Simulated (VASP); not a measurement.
# MnZn (Pm-3m) in VASP: elastic constants with LDA

Aim: the elastic constants of MnZn with LDA.

All numbers are computed with VASP 6.6.1; they aren't measurements. Logs are shortened: lines on timing, memory, paths and dates and some standing lists are left out, and cuts for length are marked.

## 1. The cell of the first run

It takes space group Pm-3m (No. 221, cubic). The conventional cell has a = 2.865 Å, b = 2.865 Å, c = 2.865 Å, α = 90.00°, β = 90.00°, γ = 90.00°. Within 3.3 Å of Mn (site symmetry m-3m) lie 8 Zn at 2.48 Å and 6 Mn at 2.86 Å. Zn (site symmetry m-3m) has 8 Mn at 2.48 Å and 6 Zn at 2.86 Å within 3.3 Å.

## 2. Elastic constants, LDA, collinear spin, ferromagnetic start

INCAR

```
PREC = Accurate
ENCUT = 500
EDIFF = 1E-8
ISMEAR = 0
SIGMA = 0.2
LREAL = F
LASPH = T
NELM = 200
ALGO = Normal
ISIF = 3
LWAVE = F
LCHARG = F
ISPIN = 2
MAGMOM = 2.76 0
LORBIT = 11
LMAXMIX = 4
IBRION = 6
NFREE = 2
POTIM = 0.015
NSW = 1
GGA_COMPAT = F
KPAR = 4
```

KPOINTS

```
Automatic mesh
0
Gamma
  14 14 14
```

POSCAR

```
MnZn
1.0
    2.8647126344      0.0000000000      0.0000000000
    0.0000000000      2.8647126344      0.0000000000
    0.0000000000      0.0000000000      2.8647126344
Mn Zn
1 1
Direct
    0.0000000000      0.0000000000      0.0000000000
    0.5000000000      0.5000000000      0.5000000000
```

Potentials or basis: VASP PAW LDA potentials, release 64 (Mn_pv, Zn).

On the command line:

```sh
cat potpaw_LDA.64/Mn_pv/POTCAR potpaw_LDA.64/Zn/POTCAR > POTCAR
mpirun -np 4 vasp_std > vasp.out
```

OUTCAR:

```text
PREC = Accurate
   ENCUT = 500
   EDIFF = 1E-8
   ISMEAR = 0
   LREAL = F
   LASPH = T
   NELM = 200
   ISIF = 3
   ISPIN = 2
   LORBIT = 11
   IBRION = 6
   NFREE = 2
   POTIM = 0.015
   NSW = 1

 ion  position               nearest neighbor table
   1  0.000  0.000  0.000-   2 2.48   2 2.48   2 2.48   2 2.48   2 2.48   2 2.48   2 2.48   2 2.48

   2  0.500  0.500  0.500-   1 2.48   1 2.48   1 2.48   1 2.48   1 2.48   1 2.48   1 2.48   1 2.48

  LATTYP: Found a simple cubic cell.
 ALAT       =     2.8647126344

  Lattice vectors:

 A1 = (   2.8647126344,   0.0000000000,   0.0000000000)
 A2 = (   0.0000000000,   2.8647126344,   0.0000000000)
 A3 = (   0.0000000000,   0.0000000000,   2.8647126344)

Analysis of symmetry for initial positions (statically):
=====================================================================
 Subroutine PRICEL returns:
 Original cell was already a primitive cell.

 Routine SETGRP: Setting up the symmetry group for a
 simple cubic supercell.

 Subroutine GETGRP returns: Found 48 space group operations
 (whereof 48 operations were pure point group operations)
 out of a pool of 48 trial point group operations.

The static configuration has the point symmetry O_h .

Analysis of symmetry for dynamics (positions and initial velocities):
=====================================================================
 Subroutine PRICEL returns:
 Original cell was already a primitive cell.

 Routine SETGRP: Setting up the symmetry group for a
 simple cubic supercell.

 Subroutine GETGRP returns: Found 48 space group operations
 (whereof 48 operations were pure point group operations)
 out of a pool of 48 trial point group operations.

The dynamic configuration has the point symmetry O_h .

Analysis of structural, dynamic, and magnetic symmetry:
=====================================================================
 Subroutine PRICEL returns:
 Original cell was already a primitive cell.

 Routine SETGRP: Setting up the symmetry group for a
 simple cubic supercell.

 Subroutine GETGRP returns: Found 48 space group operations
 (whereof 48 operations were pure point group operations)
 out of a pool of 48 trial point group operations.

The overall configuration has the point symmetry O_h .

 Subroutine INISYM returns: Found 48 space group operations
 (whereof 48 operations are pure point group operations),
 and found     1 'primitive' translations

----------------------------------------------------------------------------------------

                                     Primitive cell

  volume of cell :      23.5095

  direct lattice vectors                    reciprocal lattice vectors
     2.864712634  0.000000000  0.000000000     0.349075153  0.000000000  0.000000000
     0.000000000  2.864712634  0.000000000     0.000000000  0.349075153  0.000000000
     0.000000000  0.000000000  2.864712634     0.000000000  0.000000000  0.349075153

  length of vectors
     2.864712634  2.864712634  2.864712634     0.349075153  0.349075153  0.349075153

  position of ions in fractional coordinates (direct lattice)
     0.000000000  0.000000000  0.000000000
     0.500000000  0.500000000  0.500000000

  ion indices of the primitive-cell ions
   primitive index   ion index
                 1           1
[... 121 lines left out ...]
  free energy    TOTEN  =       -11.56477359 eV

  energy without entropy =      -11.53583811  energy(sigma->0) =      -11.55030585

------------------------ aborting loop because EDIFF is reached ----------------------------------------

  FORCE on cell =-STRESS in cart. coord.  units (eV):
  Direction    XX          YY          ZZ          XY          YZ          ZX
  --------------------------------------------------------------------------------------
  -------------------------------------------------------------------------------------
  Total        0.7719333      0.7719333      0.7719333      0.0000000      0.0000000     -0.0000000
  in kB       52.6074396     52.6074396     52.6074396      0.0000000      0.0000000     -0.0000000
  external PRESSURE =      52.6074396 kB  Pullay stress =       0.0000000 kB
[... 89 lines left out ...]
  FREE ENERGIE OF THE ION-ELECTRON SYSTEM (eV)
  ---------------------------------------------------
  free  energy   TOTEN  =       -11.5500082698 eV

  energy  without entropy=      -11.5202267584  energy(sigma->0) =      -11.53511751

[... ionic steps 4 to 14 ...]

--------------------------------------- Ionic step       15  -------------------------------------------

 number of electron      24.9999992 magnetization       2.5545851

------------------------ aborting loop because EDIFF is reached ----------------------------------------
[... 67 lines left out ...]
--------------------------------------- Ionic step       17  -------------------------------------------

 number of electron      24.9999995 magnetization       2.5545774

 Free energy of the ion-electron system (eV)
  ---------------------------------------------------
  ext. energy  EPLUGINS =         0.00000000
  ---------------------------------------------------
  free energy    TOTEN  =       -11.56380974 eV

  energy without entropy =      -11.53487553  energy(sigma->0) =      -11.54934263

 E-fermi :   6.7355     XC(G=0): -13.5470

 val. band max:        6.7261373690   @ k =   0.2857   0.1429   0.5000
 cond. band min:       6.7406004251   @ k =   0.1429   0.4286   0.4286
 fundamental gap:      0.0144630561
 Fermi energy:         6.7354657177

 spin component 1

 k-point     1 :       0.0000    0.0000    0.0000
  band No.  band energies     occupation
      1     -41.6207      1.00000
      2     -41.6207      1.00000
      3     -41.6207      1.00000
      4      -3.5269      1.00000
      5      -1.2392      1.00000
      6      -1.2389      1.00000
[... 459 lines left out ...]
      6      -0.6414      1.00000
[... 9 lines left out ...]
     16      13.3473      0.00000
     17      18.5297      0.00000

 [... further k-points ...]

 spin component 2

 k-point     1 :       0.0000    0.0000    0.0000
  band No.  band energies     occupation
      1     -39.1759      1.00000
      2     -39.1759      1.00000
      3     -39.1758      1.00000
      4      -3.2591      1.00000
      5      -1.1722      1.00000
      6      -1.1719      1.00000
[... 500 lines left out ...]
  FREE ENERGIE OF THE ION-ELECTRON SYSTEM (eV)
  ---------------------------------------------------
  free  energy   TOTEN  =       -11.5638097379 eV

  energy  without entropy=      -11.5348755273  energy(sigma->0) =      -11.54934263

 INTERNAL STRAIN TENSORS FROM STRAINED CELLS
 ============================================

 INTERNAL STRAIN TENSOR FOR ION    1 for displacements in x,y,z  (eV/Angst):
          X           Y           Z          XY          YZ          ZX
  --------------------------------------------------------------------------------
  x     0.00000     0.00000     0.00000     0.00000     0.00000    -0.00000
  y     0.00000     0.00000     0.00000     0.00000     0.00000     0.00000
  z     0.00000     0.00000     0.00000     0.00000     0.00000     0.00000

 INTERNAL STRAIN TENSORS FROM DISPLACED ATOMS
 ============================================

 INTERNAL STRAIN TENSOR FOR ION    1 for displacements in x,y,z  (eV/Angst):
          X           Y           Z          XY          YZ          ZX
  --------------------------------------------------------------------------------
  x     0.00000     0.00000     0.00000     0.00000     0.00000     0.00000
  y     0.00000     0.00000     0.00000     0.00000     0.00000     0.00000
  z     0.00000     0.00000     0.00000     0.00000     0.00000     0.00000

 INTERNAL STRAIN TENSOR FOR ION    2 for displacements in x,y,z  (eV/Angst):
          X           Y           Z          XY          YZ          ZX
  --------------------------------------------------------------------------------
  x     0.00000     0.00000     0.00000     0.00000     0.00000     0.00000
  y     0.00000     0.00000     0.00000     0.00000     0.00000     0.00000
  z     0.00000     0.00000     0.00000     0.00000     0.00000     0.00000

 Eigenvectors and eigenvalues of the dynamical matrix
 ----------------------------------------------------

   1 f  =    8.395656 THz    52.751461 2PiTHz  280.048930 cm-1    34.721626 meV
             X         Y         Z           dx          dy          dz
      0.000000  0.000000  0.000000    -0.000000   -0.000000    0.737075
      1.432356  1.432356  1.432356    -0.000000   -0.000000   -0.675811
[... 21 lines left out ...]
   6 f/i=    0.001281 THz     0.008051 2PiTHz    0.042742 cm-1     0.005299 meV
             X         Y         Z           dx          dy          dz
      0.000000  0.000000  0.000000    -0.540099    0.390071    0.113398
      1.432356  1.432356  1.432356    -0.589060    0.425431    0.123678

--------------------------------------------------------------------------------------------------------

 ELASTIC MODULI CONTR FROM IONIC RELAXATION (kBar)
 Direction    XX          YY          ZZ          XY          YZ          ZX
 --------------------------------------------------------------------------------
 XX           0.0000      0.0000      0.0000      0.0000      0.0000      0.0000
 YY           0.0000      0.0000      0.0000      0.0000      0.0000      0.0000
 ZZ           0.0000      0.0000      0.0000      0.0000      0.0000      0.0000
 XY           0.0000      0.0000      0.0000      0.0000      0.0000      0.0000
 YZ           0.0000      0.0000      0.0000      0.0000      0.0000      0.0000
 ZX           0.0000      0.0000      0.0000      0.0000      0.0000      0.0000
 --------------------------------------------------------------------------------

 TOTAL ELASTIC MODULI (kBar)
 Direction    XX          YY          ZZ          XY          YZ          ZX
 --------------------------------------------------------------------------------
 XX        1829.0203   1725.8606   1725.8606      0.0000      0.0000      0.0000
 YY        1725.8606   1829.0203   1725.8606      0.0000      0.0000     -0.0000
 ZZ        1725.8606   1725.8606   1829.0203      0.0000     -0.0000     -0.0000
 XY           0.0000      0.0000      0.0000   1489.1146      0.0000      0.0000
 YZ           0.0000      0.0000     -0.0000      0.0000   1489.1146      0.0000
 ZX           0.0000     -0.0000     -0.0000      0.0000      0.0000   1489.1146
 --------------------------------------------------------------------------------

 total charge

# of ion       s       p       d       tot
------------------------------------------
    1        0.319   6.301   5.181  11.801
    2        0.680   0.682   9.744  11.105
--------------------------------------------------
tot          0.999   6.983  14.924  22.906

 magnetization (x)

# of ion       s       p       d       tot
------------------------------------------
    1        0.007   0.005   2.495   2.507
    2       -0.030  -0.033   0.047  -0.016
--------------------------------------------------
tot         -0.023  -0.028   2.541   2.490
```

Wall time 25 min (4 MPI ranks of AMD EPYC 7R13 (Zen 3), shared host); peak memory 0.85 GiB.

Results:

```
Net moment                                              : 2.55 μB per cell
Site moments                                            : Mn +2.51; Zn -0.02 μB
Valence electrons inside the program's atomic spheres   : Mn 11.80; Zn 11.11
Elastic constants C11, C12, C44                         : 188, 178, 149 GPa
Voigt bulk modulus                                      : 181 GPa
Highest phonon frequency at Γ, LO-TO splitting left out : 280 cm⁻¹
```

Phonon frequencies in cm⁻¹ (negative: imaginary):
| q point | frequencies |
| --- | --- |
| (0.000, 0.000, 0.000) | 0 0 0 280 280 280 |

Elastic tensor in Voigt notation (GPa, in the Cartesian axes of the cell as first typed):
```
188 178 178   0   0   0
178 188 178   0   0   0
178 178 188   0   0   0
  0   0   0 149   0   0
  0   0   0   0 149   0
  0   0   0   0   0 149
```

Clamped-ion elastic tensor (GPa):
```
188 178 178   0   0   0
178 188 178   0   0   0
178 178 188   0   0   0
  0   0   0 149   0   0
  0   0   0   0 149   0
  0   0   0   0   0 149
```

On the elastic constants: the cell is under a pressure of 5.3 GPa, the mean of the first three numbers on the first "in kB" line of OUTCAR. VASP's IBRION = 6 tables leave the pressure out of the nine constants of the upper-left block (C11, C12, …, C33). This is a convention, and it matters only for a stressed cell: the moduli and the test of stability need the slopes of stress against strain, which include it. So 5.3 GPa was added to those nine, and the others, such as C44, are unchanged. That makes C11 188 GPa in place of 183, and the Voigt bulk modulus 181 GPa in place of 176. The table in the OUTCAR excerpt is as VASP printed it.

Caveat: the cell is under stress, which shifts elastic constants.
